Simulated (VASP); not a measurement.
A run of VASP 6.6.1 is set up as follows.

File INCAR:

```
PREC     = Accurate       # precision mode
ENCUT    = 400            # plane-wave cutoff, eV
EDIFF    = 1E-6           # SCF threshold, eV
ISMEAR   = 0              # smearing method
SIGMA    = 0.05           # smearing width, eV
LREAL    = False          # projectors in reciprocal space
LASPH    = True           # aspherical terms in the spheres
NELM     = 120            # most SCF steps
ALGO     = Normal         # electronic algorithm
ISIF     = 2              # what is computed and relaxed
LWAVE    = False          # write WAVECAR
LCHARG   = False          # write CHGCAR
GGA      = PE             # functional
IVDW     = 12             # dispersion correction
NBANDS   = 48             # bands
GGA_COMPAT= False
```

Contents of KPOINTS:

```
regular mesh
0
Gamma
  2 2 2
```

The input POSCAR:

```
Si
1.0
    0.0000000000      5.4300000000      5.4300000000
    5.4300000000      0.0000000000      5.4300000000
    5.4300000000      5.4300000000      0.0000000000
Si
17
Direct
   -0.0006895948     -0.0061853591     -0.0111330571
    0.0499786372      0.1518278085      0.1461697974
   -0.0016940147     -0.0055352670      0.5125326888
    0.1408702578      0.1181144567      0.6175842541
   -0.0014789134      0.5180380295     -0.0108503683
    0.1406917127      0.6225233886      0.1138410681
    0.0353719153      0.4895120626      0.4851544199
    0.1406944751      0.6231058932      0.6176974217
    0.4330843462      0.0233694291      0.0197377532
    0.6254916206      0.1074584715      0.1030717311
    0.5129745856     -0.0126112339      0.4976650092
    0.6245690608      0.1084806630      0.6598651934
    0.5128564457      0.5017209024     -0.0167262431
    0.6244787293      0.6630820442      0.1047407919
    0.5128395028      0.5019148250      0.4980175875
    0.6622182320      0.6139467772      0.6099250460
    0.6301432781      0.2907558011      0.2870036832
```

Potentials or basis: VASP PAW PBE potentials, release 64 (Si).

Launch:

```console
$ cat potpaw_PBE.64/Si/POTCAR > POTCAR
$ mpirun -np 1 vasp_std > vasp.out
```

Task: What does it give for the dispersion energy per atom?

Result: -0.332 eV.

Task: Estimate the pressure.

Result: 1.4 GPa.

Stress tensor (GPa, compression positive):
```
 1.41  0.48  0.47
 0.48  1.41 -0.47
 0.47 -0.47  1.41
```

Caveat: the k points lie up to 0.50 Å⁻¹ apart.

Cost: the PBE+D3(BJ) single point behind this (17 atoms in its input) needed 98 s of wall time on one MPI rank of Intel Xeon (Emerald Rapids). The host was shared with other jobs.
